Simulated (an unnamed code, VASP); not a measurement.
# ZnSn2N2 in VASP and in the unnamed code

```
Zn Sn N
1.0
     4.34419    0.00000    0.00000
     0.00000    4.34419    0.00000
     0.00000    0.00000    5.00051
Zn Sn N
1 2 2
Direct
  0.50000 0.50000 0.50695
  0.50000 0.00000 0.07761
  0.00000 0.50000 0.07761
  0.50000 0.50000 0.89162
  0.00000 0.00000 0.94694
```

Alike in both runs: functional PBE; k mesh 4 × 4 × 4; occupations gaussian, width 0.1 eV; no spin polarisation.

The unnamed code relaxed the structure, and its values are those at the end. VASP's run is a single point on that final structure, the one shown.

```csv
,VASP,unnamed code
version,VASP 6.6.1,unnamed code
potentials or method,"VASP PAW PBE potentials, release 64 (Zn, Sn_d, N)","scalar-relativistic, plane waves, PAW"
plane-wave cutoff (eV),520,420
valence electrons in the cell,50,50
```

|  | VASP | unnamed code | unnamed code less VASP |
| --- | --- | --- | --- |
| gap on the k mesh at the Fermi level (eV) | none | none | - |
| pressure (GPa) | 0.1 | 0.0 | -0.13 |
| rms of the force components (eV/Å) | 0.026 | 0.009 | -0.0173 |

A gap of «none» marks a metal or a gap that the smearing closes.

The k mesh is coarse, so the values compare programs but aren't converged.

Run times:

- unnamed code: 30 s of wall time on 1 thread of an Intel Xeon 6975P-C (Granite Rapids), started by `dft run input.yaml --threads 1 --pin off --max-ram 2560MiB --backend cpu --events-out ev --progress --plain --runs-dir out`.

Each run was timed once on a host shared with other jobs, which can slow it. The unnamed code's time covers its whole relaxation, of 9 steps. The unnamed code was a development build.
